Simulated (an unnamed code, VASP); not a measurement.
## SiO2: VASP beside the unnamed code

```
Si O
1.0
     4.37057   -2.57374    0.00162
     4.37057    2.57374    0.00162
    -2.87838    0.00000    8.35657
Si O
4 8
Cartesian
  2.1961 -1.4074 3.1423
  0.7569 1.4074 7.3206
  3.6455 1.1917 2.0965
  2.2063 -1.1917 6.2748
  3.0630 -0.3066 2.3221
  5.4381 0.3052 6.7053
  4.0498 1.3588 0.5328
  2.6106 -1.3588 4.7111
  4.9709 1.4499 3.0048
  3.5318 -1.4499 7.1831
  6.8773 -0.3052 2.5270
  1.6238 0.3066 6.5004
```

Change from the starting cell: the structure that the rattled cell fell into.

Alike in both runs: functional PBE; k mesh 4 × 4 × 2; occupations gaussian, width 0.1 eV; no spin polarisation.

The unnamed code relaxed the structure, and its values are those at the end. VASP's run is a single point on that final structure, the one shown.

```csv
,VASP,unnamed code
version,VASP 6.6.1,unnamed code
potentials or method,"VASP PAW PBE potentials, release 64 (Si, O), cutoff 600 eV","scalar-relativistic, plane waves, PAW"
valence electrons in the cell,64,64
```

|  | VASP | unnamed code | unnamed code less VASP |
| --- | --- | --- | --- |
| gap on the k mesh at the Fermi level (eV) | 5.56 | 5.56 | 0.000 |
| least direct gap on the mesh (eV) | 5.60 | 5.60 | 0.000 |
| pressure (GPa) | 0.0 | 0.1 | +0.14 |
| rms of the force components (eV/Å) | 0.003 | 0.004 | +0.0018 |

Time and hardware:

|  | VASP | unnamed code |
| --- | --- | --- |
| wall time | not given | 49 s |
| run on | 1 core | 1 thread |
| processor | Intel Xeon Platinum 8259CL (Skylake/Cascade Lake) | Arm Neoverse V2 |
| launch command | `mpirun -np 1 vasp_std > vasp.out` | `dft run input.yaml --threads 1 --pin off --max-ram 2048MiB --backend cpu --events-out ev --progress --plain --runs-dir out` |

Each time is that of a single run on a shared host, so it is rough. The unnamed code's time covers its whole relaxation, of 5 steps. The unnamed code was a development build.
